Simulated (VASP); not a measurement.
# TaMo2C3 in VASP: further runs

The runs below take TaMo2C3 through single point, with PBE.

All numbers are computed with VASP 6.6.1; they aren't measurements. Logs are shortened: lines on timing, memory, paths and dates and some standing lists are left out, and cuts for length are marked.

### Step 1. The cell of the first run

The structure is hexagonal, space group P6/mmm (No. 191). The conventional cell has a = 4.660 Å, b = 4.660 Å, c = 6.812 Å, α = 90.00°, β = 90.00°, γ = 120.00°. Within 2.8 Å of Ta (site symmetry 6/mmm) lie 2 C at 2.11 Å and 6 Mo at 2.69 Å. Within 3.5 Å of Mo (site symmetry -6m2) lie 3 Mo at 2.69 Å and 3 Ta at 2.69 Å and 6 C at 3.42 Å. C (site symmetry 6mm) has 1 C at 1.30 Å within 1.7 Å. Within 1.7 Å of C (site symmetry 6/mmm) lie 2 C at 1.30 Å.

The cell was generated, and may not be a known phase.

### Step 2. Single point, PBE

Input file INCAR:

```
SYSTEM = TaMo2C3
ALGO = Normal
EDIFF = 1E-6
ENCUT = 600
GGA = PE
GGA_COMPAT = .FALSE.
ISIF = 2
ISMEAR = 0
LASPH = .TRUE.
LCHARG = .FALSE.
LREAL = .FALSE.
LWAVE = .FALSE.
NBANDS = 34
NELM = 120
PREC = Accurate
SIGMA = 0.2
```

Input file KPOINTS:

```
k-points
0
G
  5 5 2
  0 0 0
```

Input file POSCAR:

```
TaMo2C3
1.0
    4.6600282476      0.0000000000      0.0000000000
   -2.3300141238      4.0357028448      0.0000000000
    0.0000000000      0.0000000000      6.8123725229
Ta Mo C
1 2 3
Direct
    0.0000000000      0.0000000000      0.5000000000
    0.3333333333      0.6666666667      0.5000000000
    0.6666666667      0.3333333333      0.5000000000
    0.0000000000      0.0000000000      0.1906691052
    0.0000000000      0.0000000000      0.8093308948
    0.0000000000      0.0000000000      0.0000000000
```

Potentials or basis: VASP PAW PBE potentials, release 64 (Ta_pv, Mo_sv, C).

Started as:

```console
> cat potpaw_PBE.64/Ta_pv/POTCAR potpaw_PBE.64/Mo_sv/POTCAR potpaw_PBE.64/C/POTCAR > POTCAR
> mpirun -np 1 vasp_std > vasp.out
```

OUTCAR:

```text
SYSTEM = TaMo2C3
   EDIFF = 1E-6
   ENCUT = 600
   GGA = PE
   ISIF = 2
   ISMEAR = 0
   LASPH = .TRUE.
   LREAL = .FALSE.
   NELM = 120
   PREC = Accurate

 ion  position               nearest neighbor table
   1  0.000  0.000  0.500-   4 2.11   5 2.11   2 2.69   3 2.69   3 2.69   2 2.69   3 2.69   2 2.69

   2  0.333  0.667  0.500-   1 2.69   3 2.69   3 2.69   1 2.69   1 2.69   3 2.69
   3  0.667  0.333  0.500-   2 2.69   1 2.69   2 2.69   1 2.69   1 2.69   2 2.69
   4  0.000  0.000  0.191-   6 1.30   1 2.11
   5  0.000  0.000  0.809-   6 1.30   1 2.11
   6  0.000  0.000  0.000-   4 1.30   5 1.30

  LATTYP: Found a hexagonal cell.
 ALAT       =     4.6600282476
 C/A-ratio  =     1.4618736542

  Lattice vectors:

 A1 = (   4.6600282476,   0.0000000000,   0.0000000000)
 A2 = (  -2.3300141238,   4.0357028448,   0.0000000000)
 A3 = (   0.0000000000,   0.0000000000,   6.8123725229)

Analysis of symmetry for initial positions (statically):
=====================================================================
 Subroutine PRICEL returns:
 Original cell was already a primitive cell.

 Routine SETGRP: Setting up the symmetry group for a
 hexagonal supercell.

 Subroutine GETGRP returns: Found 24 space group operations
 (whereof 24 operations were pure point group operations)
 out of a pool of 24 trial point group operations.

The static configuration has the point symmetry D_6h.

Analysis of symmetry for dynamics (positions and initial velocities):
=====================================================================
 Subroutine PRICEL returns:
 Original cell was already a primitive cell.

 Routine SETGRP: Setting up the symmetry group for a
 hexagonal supercell.

 Subroutine GETGRP returns: Found 24 space group operations
 (whereof 24 operations were pure point group operations)
 out of a pool of 24 trial point group operations.

The dynamic configuration has the point symmetry D_6h.

 Subroutine INISYM returns: Found 24 space group operations
 (whereof 24 operations are pure point group operations),
 and found     1 'primitive' translations

----------------------------------------------------------------------------------------

                                     Primitive cell

  volume of cell :     128.1168

  direct lattice vectors                    reciprocal lattice vectors
     4.660028248  0.000000000  0.000000000     0.214590974  0.123894157  0.000000000
    -2.330014124  4.035702845  0.000000000     0.000000000  0.247788313  0.000000000
     0.000000000  0.000000000  6.812372523     0.000000000  0.000000000  0.146791738

  length of vectors
     4.660028248  4.660028248  6.812372523     0.247788313  0.247788313  0.146791738

  position of ions in fractional coordinates (direct lattice)
     0.000000000  0.000000000  0.500000000
     0.333333333  0.666666667  0.500000000
     0.666666667  0.333333333  0.500000000
     0.000000000  0.000000000  0.190669105
     0.000000000  0.000000000  0.809330895
     0.000000000  0.000000000  0.000000000

  ion indices of the primitive-cell ions
   primitive index   ion index
                 1           1
                 2           2
                 3           3
                 4           4
                 5           5
                 6           6

----------------------------------------------------------------------------------------

 KPOINTS: k-points

Automatic generation of k-mesh.
 Grid dimensions read from file:
 generate k-points for:    5    5    2

 Generating k-lattice:

  Cartesian coordinates                     Fractional coordinates (reciprocal lattice)
     0.042918195  0.024778831  0.000000000     0.200000000  0.000000000  0.000000000
     0.000000000  0.049557663  0.000000000     0.000000000  0.200000000  0.000000000
     0.000000000  0.000000000  0.073395869     0.000000000  0.000000000  0.500000000

  Length of vectors
     0.049557663  0.049557663  0.073395869

  Shift w.r.t. Gamma in fractional coordinates (k-lattice)
     0.000000000  0.000000000  0.000000000

 Subroutine IBZKPT returns following result:
 ===========================================

 Found     10 irreducible k-points:

 Following reciprocal coordinates:
            Coordinates               Weight
  0.000000  0.000000  0.000000      1.000000
  0.200000 -0.000000  0.000000      6.000000
  0.400000 -0.000000  0.000000      6.000000
  0.200000  0.200000  0.000000      6.000000
  0.400000  0.200000  0.000000      6.000000
  0.000000  0.000000  0.500000      1.000000
  0.200000 -0.000000  0.500000      6.000000
  0.400000 -0.000000  0.500000      6.000000
  0.200000  0.200000  0.500000      6.000000
  0.400000  0.200000  0.500000      6.000000
   k-points           NKPTS =     10   k-points in BZ     NKDIM =     10   number of bands    NBANDS=     34
   number of dos      NEDOS =    301   number of ions     NIONS =      6
   total plane-waves  NPLWV =  86400
   dimension x,y,z NGX =    40 NGY =   40 NGZ =   54
[... 30 lines left out ...]
   EFERMI_NEDOS =   21; number of points for ismear=-14 and -15
   IALGO  =     38    algorithm
   IMIX   =      4    mixing-type and parameters
     AMIX     =   0.40;   BMIX     =  1.00
     AMIX_MAG =   1.60;   BMIX_MAG =  1.00
  volume/ion in A,a.u.               =      21.35       144.10
  Fermi-wavevector in a.u.,A,eV,Ry     =   1.204286  2.275770 19.732583  1.450304
  Thomas-Fermi vector in A             =   2.340015
   LORBIT       =      0    0 simple, 1 ext, 2 COOP (PROOUT), +10 PAW based schemes
   GGA     = PE    functional components
   LHFCALC =     F    Hartree Fock is set to
   AEXX    =    0.0000 exact exchange contribution
   IVDW    =     0    specifies the selected vdW correction
   LEPSILON=     F    determine dielectric tensor
   LRPA    =     F    only Hartree local field effects (RPA)
 non-spin polarized calculation
 Gauss-broadening in eV      SIGMA  =   0.20
  energy-cutoff  :      600.00
  volume of cell :      128.12
 maximum number of plane-waves:      4295
 NGX is ok and might be reduce to    40

 number of electron      51.0000002 magnetization

 Free energy of the ion-electron system (eV)
  ---------------------------------------------------
  ext. energy  EPLUGINS =         0.00000000
  ---------------------------------------------------
  free energy    TOTEN  =       -51.52665628 eV

  energy without entropy =      -51.39652492  energy(sigma->0) =      -51.46159060

 E-fermi :   2.5988     XC(G=0):  -8.9240

 val. band max:        2.5811563803   @ k =   0.4000   0.2000   0.5000
 cond. band min:       2.6354118000   @ k =   0.2000  -0.0000   0.5000
 fundamental gap:      0.0542554197
 Fermi energy:         2.5988385758

 k-point     1 :       0.0000    0.0000    0.0000
  band No.  band energies     occupation
      1     -58.2339      2.00000
      2     -58.0363      2.00000
      3     -32.5446      2.00000
      4     -32.5409      2.00000
      5     -32.5409      2.00000
      6     -32.3502      2.00000
[... 26 lines left out ...]
     33       6.1637      0.00000
     34       7.1551      0.00000

 k-point     2 :       0.2000   -0.0000    0.0000
  band No.  band energies     occupation
      1     -58.2180      2.00000
      2     -58.0532      2.00000
      3     -32.6939      2.00000
      4     -32.6006      2.00000
      5     -32.5255      2.00000
      6     -32.3654      2.00000
[... 26 lines left out ...]
     33       6.3482      0.00000
     34       7.0787      0.00000

 k-point     3 :       0.4000   -0.0000    0.0000
  band No.  band energies     occupation
      1     -58.1805      2.00000
      2     -58.0922      2.00000
      3     -32.8374      2.00000
      4     -32.4827      2.00000
      5     -32.4588      2.00000
      6     -32.4016      2.00000
[... 26 lines left out ...]
     33       6.4146      0.00000
     34       6.9255      0.00000
[... 186 lines left out ...]
 k-point     9 :       0.2000    0.2000    0.5000
  band No.  band energies     occupation
      1     -58.1898      2.00000
      2     -58.0826      2.00000
      3     -32.7114      2.00000
      4     -32.6296      2.00000
      5     -32.4936      2.00000
      6     -32.3919      2.00000
[... 26 lines left out ...]
     33       5.0029      0.00000
     34       5.6738      0.00000

 k-point    10 :       0.4000    0.2000    0.5000
  band No.  band energies     occupation
      1     -58.1572      2.00000
      2     -58.1160      2.00000
      3     -32.7344      2.00000
      4     -32.4593      2.00000
      5     -32.4340      2.00000
      6     -32.4228      2.00000
[... 26 lines left out ...]
     33       5.9680      0.00000
     34       6.2545      0.00000

------------------------ aborting loop because EDIFF is reached ----------------------------------------

  FORCE on cell =-STRESS in cart. coord.  units (eV):
  Direction    XX          YY          ZZ          XY          YZ          ZX
  --------------------------------------------------------------------------------------
  -------------------------------------------------------------------------------------
  Total        0.2669686      0.2669686      0.0185746     -0.0000000      0.0000000     -0.0000000
  in kB        3.3386015      3.3386015      0.2322870     -0.0000000      0.0000000     -0.0000000
  external PRESSURE =       2.3031633 kB  Pullay stress =       0.0000000 kB

 VOLUME and BASIS-vectors are now :
 -----------------------------------------------------------------------------
  energy-cutoff  :      600.00
  volume of cell :      128.12
      direct lattice vectors                 reciprocal lattice vectors
     4.660028248  0.000000000  0.000000000     0.214590974  0.123894157  0.000000000
    -2.330014124  4.035702845  0.000000000     0.000000000  0.247788313  0.000000000
     0.000000000  0.000000000  6.812372523     0.000000000  0.000000000  0.146791738

 POSITION                                       TOTAL-FORCE (eV/Angst)
 -----------------------------------------------------------------------------------
      0.00000      0.00000      3.40619        -0.000000      0.000000      0.000000
     -0.00000      2.69047      3.40619         0.000000      0.000000      0.000000
      2.33001      1.34523      3.40619         0.000000      0.000000      0.000000
      0.00000      0.00000      1.29891        -0.000000      0.000000      0.011571
      0.00000      0.00000      5.51346        -0.000000     -0.000000     -0.011571
      0.00000      0.00000      0.00000        -0.000000      0.000000      0.000000
 -----------------------------------------------------------------------------------
    total drift:                               -0.000000      0.000000      0.000000

  FREE ENERGIE OF THE ION-ELECTRON SYSTEM (eV)
  ---------------------------------------------------
  free  energy   TOTEN  =       -51.5266562760 eV

  energy  without entropy=      -51.3965249230  energy(sigma->0) =      -51.46159060
```

Wall time 98 s (1 thread of Intel Xeon 8481C, shared host); peak memory 0.3 GiB.

Results:

| Property | Result |
| --- | --- |
| Free energy | -51.5267 eV |
| Pressure | 0.2 GPa |
| Largest force | 0.012 eV/Å |
| Band gap on the k mesh | zero (an odd number of electrons rules out a gap without spin polarisation) |

Forces in eV/Å, atoms in the order of the input:
```
Ta   0.000  0.000  0.000
Mo   0.000  0.000  0.000
Mo   0.000  0.000  0.000
C    0.000  0.000  0.012
C    0.000  0.000 -0.012
C    0.000  0.000  0.000
```

Caveat: the k points lie up to 0.46 Å⁻¹ apart, too coarse for converged energies and pressures of a metal; spin-orbit coupling is left out, which moves the levels of the heavy elements; an odd number of electrons without spin polarisation forces a metal; a magnetic or distorted state may lie lower.

### Step 3. Single point, PBE

This run uses another cell than the first one, of 11.84 Å³/atom.

Input file INCAR:

```
  ALGO = Normal
  EDIFF = 1E-6
  ENCUT = 600
  GGA = PE
  GGA_COMPAT = False
  ISIF = 2
  ISMEAR = 0
  LASPH = True
  LCHARG = False
  LREAL = False
  LWAVE = False
  NBANDS = 34
  NELM = 120
  PREC = Accurate
  SIGMA = 0.2
```

Input file KPOINTS:

```
k-points
0
Gamma
  3 3 5
```

Input file POSCAR:

```
TaMo2C3
1.0
    2.6733406129     -4.6279636922      0.0064208471
    2.6733406129      4.6279636922      0.0064208471
   -0.0129010996      0.0000000000      2.8701772330
Ta Mo C
1 2 3
Direct
    0.0000000000      0.0000000000      0.0000000000
    0.6666759229      0.3333240771      0.0000000000
    0.3333240771      0.6666759229      0.0000000000
    0.0000000000      0.5000000000      0.5000000000
    0.5000000000      0.0000000000      0.5000000000
    0.5000000000      0.5000000000      0.5000000000
```

Potentials or basis: VASP PAW PBE potentials, release 64 (Ta_pv, Mo_sv, C).

Started as:

```console
> cat potpaw_PBE.64/Ta_pv/POTCAR potpaw_PBE.64/Mo_sv/POTCAR potpaw_PBE.64/C/POTCAR > POTCAR
> mpirun -np 1 vasp_std > vasp.out
```

Run time: 56 s. Hardware: 1 thread of Intel Xeon 8481C, shared host; peak memory 0.25 GiB.

Results (log left out):

```yaml
Free_energy: -56.8391 eV
Pressure: 0.0 GPa
Band_gap_on_the_k_mesh: zero (an odd number of electrons rules out a gap without spin polarisation)
```

Stress tensor (GPa, compression positive):
```
-0.11  0.00  0.11
 0.00 -0.09  0.00
 0.11  0.00  0.13
```

Levels at points of the mesh, in eV from the Fermi level:
| k point | band 22 | band 23 | band 24 | band 25 | band 26 | band 27 | band 28 | band 29 | band 30 | band 31 |
| --- | --- | --- | --- | --- | --- | --- | --- | --- | --- | --- |
| (0.00, 0.00, 0.00) | -1.34 | -1.33 | -1.09 | -1.09 | -0.22 | 0.07 | 0.07 | 0.32 | 1.75 | 1.99 |

Caveat: the k points lie up to 0.45 Å⁻¹ apart, too coarse for converged energies and pressures of a metal; spin-orbit coupling is left out, which moves the levels of the heavy elements; an odd number of electrons without spin polarisation forces a metal; a magnetic or distorted state may lie lower.

### Step 4. Single point, PBE

This run uses another cell than the first one, of 11.84 Å³/atom.

Input file INCAR:

```
SYSTEM = TaMo2C3
PREC = Accurate ; ENCUT = 600
EDIFF = 1E-6 ; ISMEAR = 0
SIGMA = 0.2 ; LREAL = .False.
LASPH = .True. ; NELM = 120
ALGO = Normal ; ISIF = 2
LWAVE = .False. ; LCHARG = .False.
GGA = PE ; NBANDS = 34
GGA_COMPAT = .False.
```

Input file KPOINTS:

```
regular mesh
0
Gamma
  3 3 5
  0 0 0
```

Input file POSCAR:

```
TaMo2C3
1.0
    5.3439186598      0.0000000000      0.0000000000
   -2.6719593299      4.6279693151      0.0000000000
    0.0000000000      0.0000000000      2.8713821495
Ta Mo C
1 2 3
Direct
    0.0000000000      0.0000000000      0.0000000000
    0.3333333333      0.6666666667      0.0000000000
    0.6666666667      0.3333333333      0.0000000000
    0.5000000000      0.0000000000      0.5000000000
    0.5000000000      0.5000000000      0.5000000000
    0.0000000000      0.5000000000      0.5000000000
```

Started as:

```console
> cat potpaw_PBE.64/Ta_pv/POTCAR potpaw_PBE.64/Mo_sv/POTCAR potpaw_PBE.64/C/POTCAR > POTCAR
> mpirun -np 1 vasp_std > vasp.out
```

It took 37 s on 1 thread of Intel Xeon 8481C, shared host; peak memory 0.23 GiB.

It converged, with:

```yaml
Free_energy: -56.8392 eV
Pressure: -0.1 GPa
Band_gap_on_the_k_mesh: zero (an odd number of electrons rules out a gap without spin polarisation)
```

Levels at points of the mesh, in eV from the Fermi level:
```csv
k point,band 24,band 25,band 26,band 27,band 28,band 29
"(0.00, 0.00, 0.00)",-1.09,-1.09,-0.23,0.07,0.07,0.33
```

Caveat: the k points lie up to 0.45 Å⁻¹ apart, too coarse for converged energies and pressures of a metal; spin-orbit coupling is left out, which moves the levels of the heavy elements; an odd number of electrons without spin polarisation forces a metal; a magnetic or distorted state may lie lower.

### Step 5. Single point, PBE

This run uses another cell than the first one, of 17.75 Å³/atom.

Input file INCAR:

```
SYSTEM = TaMo2C3
PREC = Accurate
ENCUT = 600
EDIFF = 1E-6
ISMEAR = 0
SIGMA = 0.2
LREAL = .FALSE.
LASPH = .TRUE.
NELM = 120
ALGO = Normal
ISIF = 2
LWAVE = .FALSE.
LCHARG = .FALSE.
GGA = PE
NBANDS = 34
GGA_COMPAT = .FALSE.
```

Input file KPOINTS:

```
Automatic mesh
0
G
  4 4 4
  0 0 0
```

Input file POSCAR:

```
TaMo2C3
1.0
    6.5531887527      0.0000000037      0.0000000000
   -3.2765943796      5.6752279338      0.0000000000
    0.0000000000      0.0000000000      2.8640278251
Ta Mo C
1 2 3
Direct
    0.0000000000      0.0000000000      0.5000000000
    0.3333333333      0.6666666667      0.0000000000
    0.6666666667      0.3333333333      0.0000000000
    0.5000000000      0.0000000000      0.0000000000
    0.0000000000      0.5000000000      0.0000000000
    0.5000000000      0.5000000000      0.0000000000
```

Started as:

```console
> cat potpaw_PBE.64/Ta_pv/POTCAR potpaw_PBE.64/Mo_sv/POTCAR potpaw_PBE.64/C/POTCAR > POTCAR
> mpirun -np 1 vasp_std > vasp.out
```

Wall time 79 s (1 thread of Intel Xeon 8481C, shared host); peak memory 0.28 GiB.

It converged, with:

- Free energy: -48.4634 eV
- Pressure: -0.5 GPa
- Band gap on the k mesh: zero (an odd number of electrons rules out a gap without spin polarisation)

Stress tensor (GPa, compression positive):
```
-0.47  0.00  0.00
 0.00 -0.47  0.00
 0.00  0.00 -0.59
```

Levels at points of the mesh, in eV from the Fermi level:
| k point | band 21 | band 22 | band 23 | band 24 | band 25 | band 26 | band 27 | band 28 | band 29 | band 30 |
| --- | --- | --- | --- | --- | --- | --- | --- | --- | --- | --- |
| (0.00, 0.00, 0.00) | -1.57 | -1.57 | -0.83 | -0.83 | -0.67 | -0.67 | -0.35 | -0.11 | 1.71 | 1.71 |
| (0.50, 0.00, 0.00) | -2.52 | -2.26 | -1.58 | -0.69 | -0.27 | 0.07 | 0.31 | 1.35 | 1.40 | 1.77 |
| (0.00, 0.00, 0.50) | -1.68 | -1.68 | -1.25 | -1.25 | 0.74 | 0.90 | 0.90 | 0.98 | 0.98 | 1.46 |
| (0.50, 0.00, 0.50) | -2.65 | -1.58 | -1.24 | -1.19 | -0.02 | 0.14 | 0.24 | 0.38 | 0.80 | 0.85 |

Caveat: the k points lie up to 0.55 Å⁻¹ apart, too coarse for converged energies and pressures of a metal; spin-orbit coupling is left out, which moves the levels of the heavy elements; an odd number of electrons without spin polarisation forces a metal; a magnetic or distorted state may lie lower.

### Step 6. The runs side by side

| cell | k mesh | gap on the mesh (eV) | pressure (GPa) |
| --- | --- | --- | --- |
| a = 4.660, b = 4.660, c = 6.812 Å, angles 90.0, 90.0, 120.0°, 6 atoms, atomic positions A | 5 × 5 × 2 | none | 0.2 |
| a = 5.345, b = 5.345, c = 2.870 Å, angles 90.1, 90.1, 120.0°, 6 atoms, atomic positions B | 3 × 3 × 5 | none | 0.0 |
| a = 5.344, b = 5.344, c = 2.871 Å, angles 90.0, 90.0, 120.0°, 6 atoms, atomic positions B | 3 × 3 × 5 | none | -0.1 |
| a = 6.553, b = 6.553, c = 2.864 Å, angles 90.0, 90.0, 120.0°, 6 atoms, atomic positions C | 4 × 4 × 4 | none | -0.5 |

Alike in all rows: task single point; level PBE; potentials or basis VASP PAW PBE potentials, release 64 (Ta_pv, Mo_sv, C); no spin polarisation; cutoff (eV) 600; smearing gaussian 0.2 eV.

Caveats: all runs use coarse meshes; spin-orbit coupling is left out, which moves the levels of the heavy elements; an odd number of electrons without spin polarisation forces a metal; a magnetic or distorted state may lie lower.

Total energies depend on the potentials used, so only differences within one code and one set of settings carry meaning.

The gap in the log of VASP goes by the Fermi energy; the results here count the filled bands.